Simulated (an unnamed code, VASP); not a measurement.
# In in VASP and in the unnamed code

File INCAR:

```
SYSTEM = In
ALGO = Normal
EDIFF = 1E-6
ENCUT = 520
ISIF = 2
ISMEAR = -1
LASPH = .True.
LCHARG = .True.
LELF = .True.
LREAL = .False.
LVHAR = .True.
LWAVE = .False.
NBANDS = 12
NELM = 100
PREC = Accurate
SIGMA = 0.1
```

The input KPOINTS:

```
k-points
0
Gamma
  14 14 14
  0 0 0
```

Contents of POSCAR:

```
In
1.0
   -1.8865121870      1.8865121870      1.8865121870
    1.8865121870     -1.8865121870      1.8865121870
    1.8865121870      1.8865121870     -1.8865121870
In
1
Direct
    0.0000000000      0.0000000000      0.0000000000
```

Input for the unnamed code:

```yaml
crystal:
  lattice:
    - [-1.886512187, 1.886512187, 1.886512187]
    - [1.886512187, -1.886512187, 1.886512187]
    - [1.886512187, 1.886512187, -1.886512187]
  atoms:
    - { symbol: In, position: [0.0, 0.0, 0.0] }
hamiltonian:
  xc: lda
  pseudopotentials:
    kind: paw
    paw:
      In: "pseudopotentials/In.paw"
basis:
  ecutwfc: 420
  fft_grid_basis: typed
kpoints:
  mp_grid: { grid: [14, 14, 14], shift: [0, 0, 0] }
magnetization:
  spin_polarized: false
scf:
  occupations: { method: fermi_dirac, width: 0.1 }
  lower_state_search: "off"
output:
  stress: true
```

Alike in both runs: task single point; functional LDA; k mesh 14 × 14 × 14; occupations fermi-dirac, width 0.1 eV; no spin polarisation.

|  | VASP | unnamed code |
| --- | --- | --- |
| version | VASP 6.6.1 | unnamed code |
| potentials or method | VASP PAW LDA potentials, release 64 (In_d), cutoff 520 eV | plane waves (420 eV) with PAW, scalar-relativistic |
| valence electrons in the cell | 13 | 13 |

```csv
,VASP,unnamed code,unnamed code less VASP
pressure (GPa),-3.1,-3.1,+0.01
```

LDA's correlation is that of Perdew and Zunger in VASP and of Perdew and Wang (1992) in the unnamed code.
